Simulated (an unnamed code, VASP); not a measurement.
**CoSi in VASP and in the unnamed code**

```
CELL_PARAMETERS angstrom
4.44500 0.00000 0.00000
0.00000 4.44500 0.00000
0.00000 0.00000 4.44500
ATOMIC_POSITIONS crystal
Co 0.14400 0.14400 0.14400
Co 0.64400 0.35600 0.85600
Co 0.85600 0.64400 0.35600
Co 0.35600 0.85600 0.64400
Si 0.84300 0.84300 0.84300
Si 0.34300 0.65700 0.15700
Si 0.15700 0.34300 0.65700
Si 0.65700 0.15700 0.34300
```

Alike in both runs: task relaxation of cell and atoms; functional PBEsol; k mesh 8 × 8 × 8; occupations fermi-dirac, width 0.05 eV; no spin polarisation.

|  | VASP | unnamed code |
| --- | --- | --- |
| version | VASP 6.6.1 | unnamed code |
| potentials or method | VASP PAW PBE potentials, release 64 (Co, Si) | scalar-relativistic, plane waves, PAW |
| plane-wave cutoff (eV) | 600 | 420 |
| valence electrons in the cell | 52 | 84 |

|  | VASP | unnamed code | unnamed code less VASP |
| --- | --- | --- | --- |
| relaxed volume (Å³/atom) | 10.55 | 10.54 | -0.007 |
| relaxed length of the cell vector where the two differ most in proportion (Å) | 4.387 | 4.386 | -0.0009 |

VASP's potentials were made for PBE, not for PBEsol. VASP's potentials hold 52 valence electrons a cell and the unnamed code's 84, so a difference there can come from the potentials and not from the codes.

Time and hardware:

- unnamed code: 16 s of wall time on 8 threads of an Arm Neoverse V2, started by `dft run input.yaml --threads 8 --pin off --max-ram 16384MiB --backend cpu --events-out ev --progress --plain --runs-dir out`.

Each time is that of a single run on a host shared with other jobs, which can slow it. The unnamed code's time covers its whole relaxation, of 8 steps. The unnamed code was a development build. These times show the scale of the cost.
